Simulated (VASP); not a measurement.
# Cu5NiAg3Ir5Ru2 (P1) in VASP: notebook

Runs on Cu5NiAg3Ir5Ru2. Level: PBE. Tasks: single point.

Everything below comes from runs of VASP 6.6.1. Logs are shortened: lines on timing, memory, paths and dates and some standing lists are left out, and cuts for length are marked.

## (1) The cell of the first run

The typed cell holds 16 atoms: a = 6.670 Å, b = 6.656 Å, c = 6.632 Å, α = 109.45°, β = 110.01°, γ = 109.33°.

## (2) Single point, PBE, collinear spin, ferromagnetic start

Input file INCAR:

```
PREC = Accurate
ENCUT = 520
EDIFF = 1E-6
ISMEAR = 0
SIGMA = 0.1
LREAL = Auto
LASPH = True
NELM = 150
ALGO = Normal
ISIF = 2
LWAVE = False
LCHARG = False
ISPIN = 2
MAGMOM = 2 0 0 0 0 0 0 0 0 0 0 0 0 0 0 0
LORBIT = 11
LMAXMIX = 4
GGA = PE
ISYM = 0
NBANDS = 104
LUSENCCL = False
```

Input file KPOINTS:

```
Automatic mesh
0
Gamma
  3 3 3
```

Input file POSCAR:

```
Cu5NiAg3Ir5Ru2
1.0
   -3.8619676013      3.8594664074     -3.8305955482
    3.8474863870      3.8479778722      3.8335882273
    3.8259636142     -3.8624590866     -3.7975842402
Ni Cu Ru Ag Ir
1 5 2 3 5
Direct
    0.4922390227      0.7536519048      0.7475330971
    0.4965203811     -0.0118571745      0.4939350559
    0.7466845746      0.7519901452      0.5023794663
    0.2532768738      0.5133835516      0.2518468374
    1.0090720952      0.7507034676      0.2527297838
    0.2516934569      0.7465163574     -0.0000650100
    0.9953828862      1.0173290794      1.0011825054
    0.7467985360      0.2280263061     -0.0078736129
    0.7597709121      0.5117978598      0.7585886316
    0.4973697349      0.2519826565      0.2550160677
    0.5035403340      0.5100163255      0.0081431506
    0.2463595348      0.9853083704      0.7414123748
   -0.0099629186      0.2260600450      0.7406003939
    0.2327977912      0.2383841986      0.4927415995
    0.0179289498      0.5054989919      0.4923661085
    0.7562475003      1.0068845842      0.2493568696
```

Potentials or basis: VASP PAW PBE potentials, release 64 (Ni, Cu, Ru_pv, Ag, Ir).

On the command line:

```bash
$ cat potpaw_PBE.64/Ni/POTCAR potpaw_PBE.64/Cu/POTCAR potpaw_PBE.64/Ru_pv/POTCAR potpaw_PBE.64/Ag/POTCAR potpaw_PBE.64/Ir/POTCAR > POTCAR
$ mpirun -np 1 vasp_std > vasp.out
```

OUTCAR:

```text
PREC = Accurate
   ENCUT = 520
   EDIFF = 1E-6
   ISMEAR = 0
   LREAL = Auto
   LASPH = True
   NELM = 150
   ISIF = 2
   ISPIN = 2
   LORBIT = 11
   GGA = PE
   ISYM = 0

 ion  position               nearest neighbor table
   1  0.492  0.754  0.748-  15 2.57   8 2.58  12 2.60   2 2.65   4 2.67   6 2.69  16 2.70   3 2.72
                             7 2.73  11 2.74   9 2.77  14 2.80
   2  0.497  0.988  0.494-   4 2.58   5 2.64   3 2.64   1 2.65   6 2.66  13 2.68   8 2.68  12 2.71
                            10 2.73  16 2.75  14 2.79   9 2.84
   3  0.747  0.752  0.502-  13 2.57   2 2.64  11 2.66   4 2.67   7 2.69   9 2.69  12 2.71  10 2.71
                             1 2.72  16 2.76   5 2.79  15 2.82
   4  0.253  0.513  0.252-   2 2.58  15 2.59   5 2.62   6 2.63   1 2.67   3 2.67  11 2.69   7 2.69
                            10 2.75   8 2.75  13 2.76  14 2.80
   5  0.009  0.751  0.253-   4 2.62  15 2.63  12 2.63   2 2.64  14 2.65   9 2.66   6 2.70  11 2.74
                            16 2.77   3 2.79   7 2.81   8 2.84
   6  0.252  0.747  1.000-   4 2.63  11 2.65   2 2.66   9 2.67   1 2.69  12 2.70   5 2.70  16 2.74
                            15 2.74  10 2.74  13 2.82   7 2.87
   7  0.995  0.017  0.001-   8 2.50  13 2.55  14 2.65  16 2.66   3 2.69   4 2.69  10 2.72   1 2.73
                             9 2.75  12 2.79   5 2.81   6 2.87
   8  0.747  0.228  0.992-   7 2.50   1 2.58  16 2.60   2 2.68  13 2.70  15 2.70  12 2.71   4 2.75
                            10 2.79   9 2.81   5 2.84  11 2.86
   9  0.760  0.512  0.759-   5 2.66   6 2.67   3 2.69  10 2.71   7 2.75  11 2.76   1 2.77  13 2.81
                             8 2.81   2 2.84  14 2.86  15 2.86
  10  0.497  0.252  0.255-   9 2.71   3 2.71   7 2.72   2 2.73  14 2.74  11 2.74  16 2.74   6 2.74
                             4 2.75  12 2.77   8 2.79  15 2.83
  11  0.504  0.510  0.008-   6 2.65   3 2.66   4 2.69  16 2.70   1 2.74  10 2.74   5 2.74   9 2.76
                            14 2.78  13 2.79  12 2.85   8 2.86
  12  0.246  0.985  0.741-   1 2.60  15 2.61   5 2.63   6 2.70  13 2.70   3 2.71   2 2.71   8 2.71
                            14 2.72  10 2.77   7 2.79  11 2.85
  13  0.990  0.226  0.741-   7 2.55   3 2.57  16 2.65  14 2.67   2 2.68   8 2.70  12 2.70   4 2.76
                            11 2.79   9 2.81   6 2.82  15 2.87
  14  0.233  0.238  0.493-  16 2.58  15 2.63   5 2.65   7 2.65  13 2.67  12 2.72  10 2.74  11 2.78
                             2 2.79   1 2.80   4 2.80   9 2.86
  15  0.018  0.505  0.492-   1 2.57   4 2.59  12 2.61  14 2.63   5 2.63   8 2.70  16 2.71   6 2.74
                             3 2.82  10 2.83   9 2.86  13 2.87
  16  0.756  0.007  0.249-  14 2.58   8 2.60  13 2.65   7 2.66  11 2.70   1 2.70  15 2.71   6 2.74
                            10 2.74   2 2.75   3 2.76   5 2.77

IMPORTANT INFORMATION: All symmetrisations will be switched off!
NOSYMM: (Re-)initialisation of all symmetry stuff for point group C_1.

----------------------------------------------------------------------------------------

[... 162 lines left out ...]
 fundamental gap:      0.0087019618
 Fermi energy:         8.8528834790

 spin component 1

 k-point     1 :       0.0000    0.0000    0.0000
  band No.  band energies     occupation
      1     -34.3869      1.00000
      2     -34.1187      1.00000
      3     -34.0784      1.00000
      4     -34.0338      1.00000
      5     -33.8690      1.00000
      6     -33.7963      1.00000
[... 1389 lines left out ...]
     96      10.1478      0.00000
     97      13.1219      0.00000
 Fermi energy:         8.8528834790

 spin component 2

 k-point     1 :       0.0000    0.0000    0.0000
  band No.  band energies     occupation
      1     -34.3850      1.00000
      2     -34.1169      1.00000
      3     -34.0766      1.00000
      4     -34.0319      1.00000
      5     -33.8670      1.00000
      6     -33.7945      1.00000
[... 1389 lines left out ...]
     96      10.1484      0.00000
     97      13.1221      0.00000
 [bands above 97 left out]

------------------------ aborting loop because EDIFF is reached ----------------------------------------

  FORCE on cell =-STRESS in cart. coord.  units (eV):
  Direction    XX          YY          ZZ          XY          YZ          ZX
  --------------------------------------------------------------------------------------
  -------------------------------------------------------------------------------------
  Total        0.2434325      0.1909556      0.2207659      0.0817758      0.0488956     -0.0173508
  in kB        1.7290532      1.3563203      1.5680570      0.5808375      0.3472961     -0.1232394
  external PRESSURE =       1.5511435 kB  Pullay stress =       0.0000000 kB

 VOLUME and BASIS-vectors are now :
 -----------------------------------------------------------------------------
  energy-cutoff  :      520.00
  volume of cell :      225.57
      direct lattice vectors                 reciprocal lattice vectors
    -3.861967601  3.859466407 -3.830595548     0.000860300  0.129797233 -0.131147855
     3.847486387  3.847977872  3.833588227     0.130567925  0.129990272 -0.000667261
     3.825963614 -3.862459087 -3.797584240     0.130938030  0.000297156 -0.131710999

 POSITION                                       TOTAL-FORCE (eV/Angst)
 -----------------------------------------------------------------------------------
      3.85869      1.91250     -1.83520        -0.005123      0.009356     -0.007967
      3.77410      3.81085      0.01040         0.021142      0.011106      0.012001
      1.93169      3.83503     -1.88525        -0.014067     -0.009132      0.005988
      1.96065      1.98025      0.04149        -0.006629      0.011524     -0.006383
      3.82022      1.94755      1.88337        -0.012547     -0.010087      0.008417
      5.72589     -0.01823     -1.89964        -0.003721      0.009726      0.005741
[... 8 lines left out ...]
      3.75943      0.11260     -0.00061         0.003980     -0.022320      0.024892
     -1.94008      1.98207     -3.81744        -0.009018     -0.032887      0.030796
 -----------------------------------------------------------------------------------
    total drift:                               -0.000655     -0.004715     -0.003275

  FREE ENERGIE OF THE ION-ELECTRON SYSTEM (eV)
  ---------------------------------------------------
  free  energy   TOTEN  =       -91.6136075422 eV

  energy  without entropy=      -91.5380600600  energy(sigma->0) =      -91.57583380

 total charge

# of ion       s       p       d       tot
------------------------------------------
    1        0.439   0.427   8.335   9.201
    2        0.414   0.362   9.165   9.941
    3        0.417   0.361   9.178   9.956
    4        0.416   0.365   9.174   9.956
    5        0.415   0.375   9.165   9.955
    6        0.411   0.347   9.170   9.928
[... 8 lines left out ...]
   15        0.666   0.594   6.966   8.225
   16        0.674   0.601   7.022   8.297
--------------------------------------------------
tot          7.995  19.058 128.296 155.349

 magnetization (x)

# of ion       s       p       d       tot
------------------------------------------
    1       -0.000  -0.000   0.001   0.001
    2       -0.000  -0.000   0.000   0.000
    3       -0.000  -0.000   0.000  -0.000
    4       -0.000  -0.000   0.000   0.000
    5       -0.000  -0.000   0.000   0.000
    6       -0.000   0.000   0.000   0.000
[... 8 lines left out ...]
   15        0.000  -0.000   0.001   0.001
   16        0.000  -0.000   0.000   0.000
--------------------------------------------------
tot         -0.000  -0.000   0.007   0.007
```

stdout:

```text
Offloading initialized ...    1 GPUs detected
 POSCAR found type information on POSCAR NiCuRuAgIr
 POSCAR found :  5 types and      16 ions
 scaLAPACK will be used selectively (only on CPU)
 LDA part: xc-table for (Slater+PW92), standard interpolation
 POSCAR, INCAR and KPOINTS ok, starting setup
 FFT: planning ... GRIDC
 FFT: planning ... GRID_SOFT
 FFT: planning ... GRID
 WAVECAR not read
 entering main loop
```

It took 12 min on 1 × NVIDIA H100 80GB with 1 thread of AMD EPYC 7R13 (Zen 3), shared host; peak memory 1.6 GiB.

Results:

```yaml
Free_energy: -91.6136 eV
Pressure: 0.2 GPa
Largest_force: 0.046 eV/Å
Net_moment: 0.01 μB per cell
Valence_electrons_inside_the_program's_atomic_spheres: Ni 9.20; Cu 9.94, 9.96, 9.93 (each value once); Ru 12.57, 12.54; Ag 10.00, 10.04, 10.03; Ir 8.20, 8.26, 8.24, 8.22, 8.30
```

Forces in eV/Å, atoms in the order of the input:
```
Ni  -0.005  0.009 -0.008
Cu   0.021  0.011  0.012
Cu  -0.014 -0.009  0.006
Cu  -0.007  0.012 -0.006
Cu  -0.013 -0.010  0.008
Cu  -0.004  0.010  0.006
Ru   0.015 -0.010 -0.026
Ru   0.012  0.005  0.004
Ag  -0.006 -0.012 -0.017
Ag  -0.003 -0.018  0.002
Ag  -0.006  0.007  0.005
Ir   0.009  0.020 -0.031
Ir   0.021  0.003 -0.010
Ir  -0.017  0.039  0.000
Ir   0.004 -0.022  0.025
Ir  -0.009 -0.033  0.031
```

Caveat: the k points lie up to 0.39 Å⁻¹ apart; the moments typed at the start vanished in this run; spin-orbit coupling is left out, which moves the levels of the heavy elements.

## (3) Single point, PBE

Input file INCAR:

```
PREC = Accurate ; ENCUT = 520
EDIFF = 1E-6 ; ISMEAR = 0
SIGMA = 0.1 ; LREAL = Auto
LASPH = True ; NELM = 80
ALGO = Fast ; ISIF = 2
LWAVE = False ; LCHARG = False
GGA = PE ; NBANDS = 100
LUSENCCL = False
```

Input file KPOINTS:

```
regular mesh
0
Gamma
  5 6 6
```

Input file POSCAR:

```
Cu5NiAg3Ir5Ru2
1.0
   -3.8619680000      3.8594660000     -3.8305960000
    3.8474860000      3.8479780000      3.8335880000
    3.8259640000     -3.8624590000     -3.7975840000
Ni Cu Ru Ag Ir
1 5 2 3 5
Direct
    0.4922390227      0.7536519048      0.7475330971
    0.4965203811      0.9881428255      0.4939350559
    0.7466845746      0.7519901452      0.5023794663
    0.2532768738      0.5133835516      0.2518468374
    0.0090720952      0.7507034676      0.2527297838
    0.2516934569      0.7465163574      0.9999349900
    0.9953828862      0.0173290794      0.0011825054
    0.7467985360      0.2280263061      0.9921263871
    0.7597709121      0.5117978598      0.7585886316
    0.4973697349      0.2519826565      0.2550160677
    0.5035403340      0.5100163255      0.0081431506
    0.2463595348      0.9853083704      0.7414123748
    0.9900370814      0.2260600450      0.7406003939
    0.2327977912      0.2383841986      0.4927415995
    0.0179289498      0.5054989919      0.4923661085
    0.7562475003      0.0068845842      0.2493568696
```

Potentials or basis: VASP PAW PBE potentials, release 64 (Ni, Cu, Ru_pv, Ag, Ir).

On the command line:

```bash
$ cat potpaw_PBE.64/Ni/POTCAR potpaw_PBE.64/Cu/POTCAR potpaw_PBE.64/Ru_pv/POTCAR potpaw_PBE.64/Ag/POTCAR potpaw_PBE.64/Ir/POTCAR > POTCAR
$ mpirun -np 1 vasp_std > vasp.out
```

Run time: 45 min. Hardware: 1 × NVIDIA H100 80GB with 1 thread of AMD EPYC 7R13 (Zen 3), shared host; peak memory 2.3 GiB.

The run converged. Its results:

```yaml
Free_energy: -91.5510 eV
Pressure: 0.2 GPa
Largest_force: 0.099 eV/Å
Band_gap_on_the_k_mesh: zero (an odd number of electrons rules out a gap without spin polarisation)
```

Forces on the atoms (eV/Å):
```
Ni   0.028  0.003  0.031
Cu  -0.006  0.009  0.026
Cu  -0.023 -0.010  0.024
Cu  -0.010  0.018 -0.011
Cu  -0.018  0.011  0.020
Cu  -0.006  0.014 -0.002
Ru   0.074 -0.048 -0.010
Ru  -0.040  0.026 -0.067
Ag   0.005 -0.016 -0.017
Ag   0.010 -0.021  0.008
Ag   0.015  0.015 -0.014
Ir  -0.022 -0.016 -0.013
Ir   0.044 -0.006 -0.058
Ir   0.011  0.048  0.086
Ir  -0.037 -0.007 -0.030
Ir  -0.026 -0.018  0.027
```

Stress tensor (GPa, compression positive):
```
 0.17  0.06 -0.04
 0.06  0.27  0.05
-0.04  0.05  0.04
```

Levels at points of the mesh, in eV from the Fermi level:
```csv
k point,band 82,band 83,band 84,band 85,band 86,band 87,band 88,band 89,band 90,band 91
"(0.00, 0.00, 0.00)",-0.40,-0.19,-0.15,0.10,0.35,0.51,0.90,1.19,1.36,1.38
"(0.00, 0.50, 0.00)",-0.50,-0.34,-0.13,-0.12,0.01,0.03,0.17,0.28,0.38,0.54
"(0.00, 0.00, 0.50)",-0.63,-0.30,-0.27,-0.15,-0.11,0.08,0.12,0.31,0.59,0.61
"(0.00, 0.50, 0.50)",-0.50,-0.43,-0.30,-0.05,0.04,0.15,0.17,0.31,0.62,0.65
```

Caveat: spin-orbit coupling is left out, which moves the levels of the heavy elements. Spin polarisation is off, so any magnetic state and its effect on volume and gap are missing.
